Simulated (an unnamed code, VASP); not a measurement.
**Cu20Te: VASP beside the unnamed code**

```
CELL_PARAMETERS angstrom
3.83429 2.21373 0.00000
0.00000 4.42745 0.00000
0.00000 0.00000 28.43561
ATOMIC_POSITIONS crystal
Cu 0.00045 0.00000 0.31536
Cu 0.33333 0.33289 0.31536
Cu 0.66622 0.66711 0.31536
Cu 0.33333 0.00000 0.38829
Cu 0.66667 0.33333 0.38860
Cu 0.00000 0.66667 0.38860
Cu 0.66582 0.00000 0.46209
Cu 0.00085 0.33249 0.46209
Cu 0.33333 0.66751 0.46209
Cu 0.99876 0.00000 0.53587
Cu 0.33333 0.33457 0.53587
Cu 0.66791 0.66543 0.53587
Cu 0.33333 0.00000 0.60900
Cu 0.66667 0.33333 0.60978
Cu 0.00000 0.66667 0.60978
Cu 0.66614 0.00000 0.68288
Cu 0.00052 0.33281 0.68288
Cu 0.33333 0.66719 0.68288
Cu 0.00000 0.66667 0.75687
Cu 0.66667 0.33333 0.75687
Te 0.33333 0.00000 0.79326
```

Alike in both runs: functional PBE; k mesh 10 × 10 × 1; occupations gaussian, width 0.1 eV; no spin polarisation.

The unnamed code relaxed the structure, and its values are those at the end. VASP's run is a single point on that final structure, the one shown.

|  | VASP | unnamed code |
| --- | --- | --- |
| version | VASP 6.6.1 | unnamed code |
| potentials or method | VASP PAW PBE potentials, release 64 (Cu, Te) | scalar-relativistic, plane waves, PAW |
| plane-wave cutoff (eV) | 520 | 420 |
| valence electrons in the cell | 226 | 396 |

The unnamed code gave:

| Property | Result |
| --- | --- |
| gap on the k mesh at the Fermi level (eV) | none |
| rms of the force components (eV/Å) | 0.002 |

Q: What did VASP give for the same quantities?

A: gap on the k mesh at the Fermi level (eV): none; rms of the force components (eV/Å): 0.006.

A gap of «none» marks a metal or a gap that the smearing closes. VASP's potentials hold 226 valence electrons a cell and the unnamed code's 396, so a difference there can come from the potentials and not from the codes. The unnamed code's warnings: xc potential rough in thin density.

Neither program's run includes spin-orbit coupling.

Time and hardware:

- unnamed code: 5.4 min of wall time on 4 threads of an Intel Xeon Platinum 8375C (Ice Lake), started by `dft run input.yaml --threads 4 --pin off --max-ram 10240MiB --backend cpu --events-out ev --progress --plain --runs-dir out`.

Each time is that of a single run on a host shared with other jobs, which can slow it. The unnamed code's time covers its whole relaxation, of 6 steps. The unnamed code was a development build.
